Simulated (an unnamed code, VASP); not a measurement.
Two plane-wave programs on ZnO

INCAR

```
ALGO = Normal ; EDIFF = 1E-6
ENCUT = 520 ; GGA = PE
ISIF = 2 ; ISMEAR = 0
LASPH = T ; LCHARG = F
LREAL = F ; LWAVE = F
NBANDS = 26 ; NELM = 60
PREC = Accurate ; SIGMA = 0.01
```

KPOINTS

```
k-points
0
Gamma
  12 12 4
```

File POSCAR:

```
ZnO
1.0
    3.2493080000      0.0000000000      0.0000000000
   -1.6246540000      2.8139830000      0.0000000000
    0.0000000000      0.0000000000      5.2057090000
Zn O
2 2
Direct
    0.3333333333      0.6666666667      0.5000000000
    0.6051150994      0.3333333333      0.0000000000
    0.6666666667      0.3333333333      0.3790100000
    0.3333333333      0.6666666667      0.8790100000
```

Input for the unnamed code:

```yaml
crystal:
  lattice:
    - [3.249308, 0.0, 0.0]
    - [-1.624654, 2.813983, 0.0]
    - [0.0, 0.0, 5.205709]
  atoms:
    - { symbol: Zn, position: [0.3333333333333333, 0.6666666666666666, 0.5] }
    - { symbol: Zn, position: [0.6051150993791088, 0.3333333333333333, 0.0] }
    - { symbol: O, position: [0.6666666666666666, 0.3333333333333333, 0.37901] }
    - { symbol: O, position: [0.3333333333333333, 0.6666666666666666, 0.8790099999999998] }
basis:
  ecutwfc: 550.0
kpoints:
  mp_grid:
    grid: [12, 12, 4]
hamiltonian:
  xc: pbe
scf:
  occupations:
    method: fixed
output:
  forces: true
```

Alike in both runs: task single point; functional PBE; k mesh 12 × 12 × 4; no spin polarisation.

```csv
,VASP,unnamed code
version,VASP 6.6.1,unnamed code
potentials or method,"VASP PAW PBE potentials, release 64 (Zn, O), cutoff 520 eV","plane waves, PAW"
occupations,"gaussian, width 0.01 eV",fixed
valence electrons in the cell,36,36
```

The unnamed code gave:

* rms of the force components (eV/Å): 0.727

Q: What did VASP give for the same quantities?

A: rms of the force components (eV/Å): 0.760.

Atom by atom the forces differ by 0.033 eV/Å (rms over components).
